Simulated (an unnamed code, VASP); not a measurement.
**Si31C35 in VASP and in the unnamed code**

```
C Si
1.0
     8.65804    0.00000    0.00000
     0.00000    8.65804    0.00000
     0.00000    0.00000    8.65804
C Si
35 31
Direct
  0.00000 0.00000 0.00000
  0.12531 0.17154 0.12531
  0.12291 0.12285 0.62963
  0.13043 0.61449 0.13043
  0.12681 0.62347 0.61661
  0.62963 0.12285 0.12291
  0.62794 0.12432 0.62794
  0.61661 0.62347 0.12681
  0.62416 0.62609 0.62416
  0.12681 0.37653 0.38339
  0.13043 0.38551 0.86957
  0.12291 0.87715 0.37037
  0.12531 0.82846 0.87469
  0.62416 0.37391 0.37584
  0.61661 0.37653 0.87319
  0.62794 0.87568 0.37206
  0.62963 0.87715 0.87709
  0.37206 0.12432 0.37206
  0.37037 0.12285 0.87709
  0.37584 0.62609 0.37584
  0.38339 0.62347 0.87319
  0.87709 0.12285 0.37037
  0.87469 0.17154 0.87469
  0.87319 0.62347 0.38339
  0.86957 0.61449 0.86957
  0.38339 0.37653 0.12681
  0.37584 0.37391 0.62416
  0.37037 0.87715 0.12291
  0.37206 0.87568 0.62794
  0.86957 0.38551 0.13043
  0.87319 0.37653 0.61661
  0.87469 0.82846 0.12531
  0.87709 0.87715 0.62963
  0.00000 0.85749 0.00000
  0.00000 0.14251 0.00000
  0.00000 0.00000 0.50000
  0.00000 0.50000 0.00000
  0.00000 0.50000 0.50000
  0.50000 0.00000 0.00000
  0.50000 0.00000 0.50000
  0.50000 0.50000 0.00000
  0.50000 0.50000 0.50000
  0.99594 0.26575 0.25895
  0.00406 0.26575 0.74105
  0.00406 0.73425 0.25895
  0.99594 0.73425 0.74105
  0.50278 0.24751 0.25021
  0.49722 0.24751 0.74979
  0.49722 0.75249 0.25021
  0.50278 0.75249 0.74979
  0.24049 0.00669 0.24049
  0.24049 0.99331 0.75951
  0.25458 0.49421 0.25458
  0.25458 0.50579 0.74542
  0.75951 0.99331 0.24049
  0.75951 0.00669 0.75951
  0.74542 0.50579 0.25458
  0.74542 0.49421 0.74542
  0.25895 0.26575 0.99594
  0.25021 0.24751 0.50278
  0.25895 0.73425 0.00406
  0.25021 0.75249 0.49722
  0.74105 0.26575 0.00406
  0.74979 0.24751 0.49722
  0.74105 0.73425 0.99594
  0.74979 0.75249 0.50278
```

Alike in both runs: functional LDA; k mesh 2 × 2 × 2; no spin polarisation.

The unnamed code relaxed the structure, and its values are those at the end. VASP's run is a single point on that final structure, the one shown.

```csv
,VASP,unnamed code
version,VASP 6.6.1,unnamed code
potentials or method,"VASP PAW LDA potentials, release 64 (C, Si), cutoff 520 eV","scalar-relativistic, plane waves, PAW"
occupations,"gaussian, width 0.01 eV",fixed
valence electrons in the cell,264,264
```

```csv
,VASP,unnamed code,unnamed code less VASP
gap on the k mesh at the Fermi level (eV),1.05,1.06,+0.013
least direct gap on the mesh (eV),1.26,1.27,+0.013
rms of the force components (eV/Å),0.008,0.001,-0.0072
```

LDA's correlation is that of Perdew and Zunger in VASP and of Perdew and Wang (1992) in the unnamed code.

Cost of the runs:

- unnamed code: 68 s of wall time on 8 threads of an Intel Xeon Platinum 8375C (Ice Lake), started by `dft run input.yaml --threads 8 --pin off --max-ram 20480MiB --backend cpu --events-out ev --progress --plain --runs-dir out`.

Each time is that of a single run on a shared host, so it is rough. The unnamed code's time covers its whole relaxation, of 8 steps. The unnamed code was a development build. These times show the scale of the cost.
